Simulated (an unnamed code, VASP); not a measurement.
## One calculation of Re2Au, two programs

```
Re Au
1.0
     2.97335    0.00000    0.00000
    -1.48668    2.57500    0.00000
     0.00000    0.00000   11.56513
Re Au
4 2
Cartesian
  0.0000 1.7167 7.2571
  1.4867 0.8583 1.4746
  0.0000 1.7167 10.0906
  1.4867 0.8583 4.3080
  0.0000 1.7167 2.8913
  1.4867 0.8583 8.6738
```

Alike in both runs: task single point; functional PBE; k mesh 6 × 6 × 2; occupations gaussian, width 0.1 eV; no spin polarisation.

```csv
,VASP,unnamed code
version,VASP 6.6.1,unnamed code
potentials or method,"VASP PAW PBE potentials, release 64 (Re, Au)","scalar-relativistic, plane waves, PAW"
plane-wave cutoff (eV),520,420
valence electrons in the cell,50,98
```

The unnamed code gave:

* gap on the k mesh at the Fermi level (eV): none
* rms of the force components (eV/Å): 9.071

Q: What did VASP give for the same quantities?

A: gap on the k mesh at the Fermi level (eV): none; rms of the force components (eV/Å): 8.889.

Atom by atom the forces differ by 0.182 eV/Å (rms over components). A gap of «none» marks a metal or a gap that the smearing closes. With one functional, cell and mesh, what is left measures potentials, basis and numerics. VASP's potentials hold 50 valence electrons a cell and the unnamed code's 98, so a difference there can come from the potentials and not from the codes.

The k mesh is coarse, so the values compare programs but aren't converged. Neither program's run includes spin-orbit coupling.

Cost of the runs:

- unnamed code: 4.4 s of wall time on 1 thread of an Arm Neoverse V1, started by `dft run input.yaml --threads 1 --pin off --max-ram 2560MiB --backend cpu --events-out ev --progress --plain --runs-dir out`.

Each run was timed once on a host shared with other jobs, which can slow it. A time includes anything else that the run computed. The unnamed code was a development build.
